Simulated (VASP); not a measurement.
# Hf (Im-3m) in VASP: single point with PBEsol

Aim: the single point of Hf with PBEsol.

Program: VASP 6.6.1. These are calculated values, not measurements. Logs are shortened: lines on timing, memory, paths and dates and some standing lists are left out, and cuts for length are marked.

## 1. The cell of the first run

Symmetry: Im-3m, No. 229, cubic system. The conventional cell has a = 3.610 Å, b = 3.610 Å, c = 3.610 Å, α = 90.00°, β = 90.00°, γ = 90.00°. Hf (site symmetry m-3m) has 14 Hf at 3.13 to 3.61 Å within 4.1 Å.

This isn't the form of Hf at room conditions, which is hcp.

## 2. Single point, PBEsol, collinear spin

File POSCAR:

```
Hf
1.0
   -1.8050000000      1.8050000000      1.8050000000
    1.8050000000     -1.8050000000      1.8050000000
    1.8050000000      1.8050000000     -1.8050000000
Hf
1
Direct
    0.0000000000      0.0000000000      0.0000000000
```

File INCAR.step1:

```
PREC = Accurate
ENCUT = 400
EDIFF = 1E-6
ISMEAR = -1
SIGMA = 0.05
LREAL = False
LASPH = True
NELM = 200
ALGO = Normal
ISIF = 2
LWAVE = False
LCHARG = True
ISPIN = 2
MAGMOM = 0.6
LMAXMIX = 4
GGA = PS
NBANDS = 15
GGA_COMPAT = False
NEDOS = 2001
LORBIT = 11
```

File KPOINTS.step1:

```
Automatic mesh
0
Gamma
  13 13 13
```

File INCAR.step2:

```
PREC = Accurate
ENCUT = 400
EDIFF = 1E-6
ISMEAR = -5
SIGMA = 0.05
LREAL = False
LASPH = True
NELM = 200
ALGO = Normal
ISIF = 2
LWAVE = False
LCHARG = False
ISPIN = 2
MAGMOM = 0.6
LORBIT = 11
LMAXMIX = 4
GGA = PS
NEDOS = 1001
ICHARG = 11
GGA_COMPAT = False
```

File KPOINTS.step2:

```
Automatic mesh
0
Gamma
  20 20 20
```

Potentials or basis: VASP PAW PBE potentials, release 64 (Hf_pv).

Command:

```console
cat potpaw_PBE.64/Hf_pv/POTCAR > POTCAR
cp INCAR.step1 INCAR
cp KPOINTS.step1 KPOINTS
mpirun -np 1 vasp_std > vasp.out
cp INCAR.step2 INCAR
cp KPOINTS.step2 KPOINTS
mpirun -np 1 vasp_std > vasp.out
```

OUTCAR:

```text
PREC = Accurate
   ENCUT = 400
   EDIFF = 1E-6
   ISMEAR = -5
   LREAL = False
   LASPH = True
   NELM = 200
   ISIF = 2
   ISPIN = 2
   LORBIT = 11
   GGA = PS
   ICHARG = 11

 ion  position               nearest neighbor table
   1  0.000  0.000  0.000-

  LATTYP: Found a body centered cubic cell.
 ALAT       =     3.6100000000

  Lattice vectors:

 A1 = (  -1.8050000000,   1.8050000000,   1.8050000000)
 A2 = (   1.8050000000,  -1.8050000000,   1.8050000000)
 A3 = (   1.8050000000,   1.8050000000,  -1.8050000000)

Analysis of symmetry for initial positions (statically):
=====================================================================
 Subroutine PRICEL returns:
 Original cell was already a primitive cell.

 Routine SETGRP: Setting up the symmetry group for a
 body centered cubic supercell.

 Subroutine GETGRP returns: Found 48 space group operations
 (whereof 48 operations were pure point group operations)
 out of a pool of 48 trial point group operations.

The static configuration has the point symmetry O_h .

Analysis of symmetry for dynamics (positions and initial velocities):
=====================================================================
 Subroutine PRICEL returns:
 Original cell was already a primitive cell.

 Routine SETGRP: Setting up the symmetry group for a
 body centered cubic supercell.

 Subroutine GETGRP returns: Found 48 space group operations
 (whereof 48 operations were pure point group operations)
 out of a pool of 48 trial point group operations.

The dynamic configuration has the point symmetry O_h .

Analysis of structural, dynamic, and magnetic symmetry:
=====================================================================
 Subroutine PRICEL returns:
 Original cell was already a primitive cell.

 Routine SETGRP: Setting up the symmetry group for a
 body centered cubic supercell.

 Subroutine GETGRP returns: Found 48 space group operations
 (whereof 48 operations were pure point group operations)
 out of a pool of 48 trial point group operations.

The overall configuration has the point symmetry O_h .

 Subroutine INISYM returns: Found 48 space group operations
 (whereof 48 operations are pure point group operations),
 and found     1 'primitive' translations

----------------------------------------------------------------------------------------

                                     Primitive cell

  volume of cell :      23.5229

  direct lattice vectors                    reciprocal lattice vectors
    -1.805000000  1.805000000  1.805000000     0.000000000  0.277008310  0.277008310
     1.805000000 -1.805000000  1.805000000     0.277008310  0.000000000  0.277008310
     1.805000000  1.805000000 -1.805000000     0.277008310  0.277008310  0.000000000

  length of vectors
     3.126351708  3.126351708  3.126351708     0.391748909  0.391748909  0.391748909

  position of ions in fractional coordinates (direct lattice)
     0.000000000  0.000000000  0.000000000

  ion indices of the primitive-cell ions
   primitive index   ion index
                 1           1

----------------------------------------------------------------------------------------

 KPOINTS: Automatic mesh

Automatic generation of k-mesh.
 Grid dimensions read from file:
 generate k-points for:   20   20   20

 Generating k-lattice:

  Cartesian coordinates                     Fractional coordinates (reciprocal lattice)
     0.000000000  0.013850416  0.013850416     0.050000000  0.000000000  0.000000000
     0.013850416  0.000000000  0.013850416     0.000000000  0.050000000  0.000000000
     0.013850416  0.013850416  0.000000000     0.000000000  0.000000000  0.050000000

  Length of vectors
     0.019587445  0.019587445  0.019587445

  Shift w.r.t. Gamma in fractional coordinates (k-lattice)
     0.000000000  0.000000000  0.000000000

 TETIRR: Found   9408 inequivalent tetrahedra from    48000

 Subroutine IBZKPT returns following result:
 ===========================================

 Found    256 irreducible k-points:

 Following reciprocal coordinates:
            Coordinates               Weight
  0.000000  0.000000  0.000000      1.000000
  0.050000  0.000000  0.000000     12.000000
  0.100000  0.000000  0.000000     12.000000
  0.150000  0.000000  0.000000     12.000000
  0.200000  0.000000  0.000000     12.000000
  0.250000  0.000000  0.000000     12.000000
[... 16 lines left out ...]
  0.200000  0.100000  0.000000     48.000000
  0.250000  0.100000  0.000000     48.000000
 [... further k-points ...]
   k-points           NKPTS =    256   k-points in BZ     NKDIM =    256   number of bands    NBANDS=      9
   number of dos      NEDOS =   1001   number of ions     NIONS =      1
   total plane-waves  NPLWV =   8000
   dimension x,y,z NGX =    20 NGY =   20 NGZ =   20
   dimension x,y,z NGXF=    40 NGYF=   40 NGZF=   40
   ions per type =               1
   NGX,Y,Z   is equivalent  to a cutoff of  10.64, 10.64, 10.64 a.u.
   NGXF,Y,Z  is equivalent  to a cutoff of  21.27, 21.27, 21.27 a.u.
 SYSTEM =  unknown system
   PREC   = accura    normal or accurate (medium, high low for compatibility)
   ISTART =      0    job   : 0-new  1-cont  2-samecut
   ICHARG =     11    charge: 1-file 2-atom 10-const
   ISPIN  =      2    spin polarized calculation?
   LNONCOLLINEAR =      F non collinear calculations
   LSORBIT =      F    spin-orbit coupling
   LASPH  =      T    aspherical Exc in radial PAW
   ENCUT  =  400.0 eV  29.40 Ry    5.42 a.u.   5.10  5.10  5.10*2*pi/ulx,y,z
   NELM   =    200;   NELMIN=  2; NELMDL=  0     # of ELM steps
   EDIFF  = 0.1E-05   stopping-criterion for ELM
   LREAL  =      F    real-space projection
   EDIFFG = 0.1E-04   stopping-criterion for IOM
   NSW    =      0    number of steps for IOM
   IBRION =     -1    ionic relax: 0-MD 1-quasi-New 2-CG
   NFREE  =      0    steps in history (QN), initial steepest desc. (CG)
   ISIF   =      2    stress and relaxation
   ISYM   =      2    0-nonsym 1-usesym 2-fastsym
   POTIM  = 0.5000    time-step for ionic-motion
   TEBEG  =    0.0;   TEEND  =   0.0 temperature during run
   PSTRESS=    0.0 pullay stress
   NELECT =      10.0000    total number of electrons
   NUPDOWN=      -1.0000    fix difference up-down
   EMIN   =  10.00;   EMAX   =-10.00  energy-range for DOS
   EFERMI =   0.00;   METHOD = LEGACY
   ISMEAR =    -5;   SIGMA  =   0.05  broadening in eV -4-tet -1-fermi 0-gaus
   EFERMI_NEDOS =   21; number of points for ismear=-14 and -15
   IALGO  =     38    algorithm
   IMIX   =      4    mixing-type and parameters
     AMIX     =   0.40;   BMIX     =  1.00
     AMIX_MAG =   1.60;   BMIX_MAG =  1.00
  volume/ion in A,a.u.               =      23.52       158.74
  Fermi-wavevector in a.u.,A,eV,Ry     =   1.230961  2.326179 20.616432  1.515265
  Thomas-Fermi vector in A             =   2.365789
   LORBIT       =     11    0 simple, 1 ext, 2 COOP (PROOUT), +10 PAW based schemes
   GGA     = PS    functional components
   LHFCALC =     F    Hartree Fock is set to
   AEXX    =    0.0000 exact exchange contribution
   IVDW    =     0    specifies the selected vdW correction
   LEPSILON=     F    determine dielectric tensor
   LRPA    =     F    only Hartree local field effects (RPA)
 spin polarized calculation
 Fermi weights with tetrahedron method with Bloechl corrections
  energy-cutoff  :      400.00
  volume of cell :       23.52
 maximum number of plane-waves:       442

 number of electron      10.0000004 magnetization       0.0008565

 Free energy of the ion-electron system (eV)
  ---------------------------------------------------
  ext. energy  EPLUGINS =         0.00000000
  ---------------------------------------------------
  free energy    TOTEN  =       -10.26045954 eV

  energy without entropy =      -10.26045954  energy(sigma->0) =      -10.26045954

 E-fermi :   4.0885     XC(G=0): -11.1645

 val. band max:        4.1365224853   @ k =  -0.4000   0.4000   0.1000
 cond. band min:       4.0374023197   @ k =  -0.3500  -0.4500   0.1500
 fundamental gap:     -0.0991201656
 Fermi energy:         4.0885437893

 spin component 1

 k-point     1 :       0.0000    0.0000    0.0000
  band No.  band energies     occupation
      1     -25.8899      1.00000
      2     -25.8899      1.00000
      3     -25.8899      1.00000
      4      -2.7909      1.00000
      5       5.5548      0.00000
      6       5.5548      0.00000
      7       5.5548      0.00000
      8       8.2049      0.00000
      9       8.2049      0.00000

 k-point     2 :       0.0500    0.0000    0.0000
  band No.  band energies     occupation
      1     -25.9080      1.00000
      2     -25.8956      1.00000
      3     -25.8900      1.00000
      4      -2.7030      1.00000
      5       5.4932      0.00000
      6       5.5330      0.00000
      7       5.6406      0.00000
      8       8.1025      0.00000
      9       8.2040      0.00000
[... 253 lines left out ...]
 k-point    24 :       0.2500    0.1000    0.0000
  band No.  band energies     occupation
      1     -26.3614      1.00000
      2     -26.0469      1.00000
      3     -25.9156      1.00000
      4      -0.0342      1.00000
      5       4.1366      0.26675
      6       4.2900     -0.01363
      7       7.6079      0.00000
      8       8.6951      0.00000
      9       8.7507      0.00000

 [... further k-points ...]

 spin component 2

 k-point     1 :       0.0000    0.0000    0.0000
  band No.  band energies     occupation
      1     -25.8896      1.00000
      2     -25.8896      1.00000
      3     -25.8896      1.00000
      4      -2.7902      1.00000
      5       5.5554      0.00000
      6       5.5554      0.00000
      7       5.5554      0.00000
      8       8.2053      0.00000
      9       8.2053      0.00000

 k-point     2 :       0.0500    0.0000    0.0000
  band No.  band energies     occupation
      1     -25.9076      1.00000
      2     -25.8953      1.00000
      3     -25.8896      1.00000
      4      -2.7024      1.00000
      5       5.4938      0.00000
      6       5.5336      0.00000
      7       5.6412      0.00000
      8       8.1029      0.00000
      9       8.2044      0.00000
[... 253 lines left out ...]
 k-point    24 :       0.2500    0.1000    0.0000
  band No.  band energies     occupation
      1     -26.3611      1.00000
      2     -26.0466      1.00000
      3     -25.9152      1.00000
      4      -0.0335      1.00000
      5       4.1373      0.26408
      6       4.2906     -0.01353
      7       7.6084      0.00000
      8       8.6955      0.00000
      9       8.7512      0.00000

 [... further k-points ...]

------------------------ aborting loop because EDIFF is reached ----------------------------------------

  FORCE on cell =-STRESS in cart. coord.  units (eV):
  Direction    XX          YY          ZZ          XY          YZ          ZX
  --------------------------------------------------------------------------------------
  -------------------------------------------------------------------------------------
  Total       -1.3932516     -1.3932516     -1.3932516      0.0000000     -0.0000000      0.0000000
  in kB      -94.8961313    -94.8961313    -94.8961313      0.0000000     -0.0000000      0.0000000
  external PRESSURE =     -94.8961313 kB  Pullay stress =       0.0000000 kB

 VOLUME and BASIS-vectors are now :
 -----------------------------------------------------------------------------
  energy-cutoff  :      400.00
  volume of cell :       23.52
      direct lattice vectors                 reciprocal lattice vectors
    -1.805000000  1.805000000  1.805000000     0.000000000  0.277008310  0.277008310
     1.805000000 -1.805000000  1.805000000     0.277008310  0.000000000  0.277008310
     1.805000000  1.805000000 -1.805000000     0.277008310  0.277008310  0.000000000

 POSITION                                       TOTAL-FORCE (eV/Angst)
 -----------------------------------------------------------------------------------
      0.00000      0.00000      0.00000        -0.000000      0.000000     -0.000000
 -----------------------------------------------------------------------------------
    total drift:                               -0.000000     -0.000000      0.000000

  FREE ENERGIE OF THE ION-ELECTRON SYSTEM (eV)
  ---------------------------------------------------
  free  energy   TOTEN  =       -10.2604595383 eV

  energy  without entropy=      -10.2604595383  energy(sigma->0) =      -10.26045954

 total charge

# of ion       s       p       d       tot
------------------------------------------
    1        0.372   6.341   1.531   8.245

 magnetization (x)

# of ion       s       p       d       tot
------------------------------------------
    1        0.000   0.000   0.000   0.000
```

Run time: 63 s. Hardware: 1 thread of Intel Xeon 8481C, shared host; peak memory 0.2 GiB.

Results:

```yaml
Net_moment: 0.00 μB per cell
Valence_electrons_inside_the_program's_atomic_spheres: Hf 8.24
```

Caveat: the PAW data sets were made with another functional, which shifts forces and pressure a little; spin-orbit coupling is left out, which moves the levels of the heavy elements.
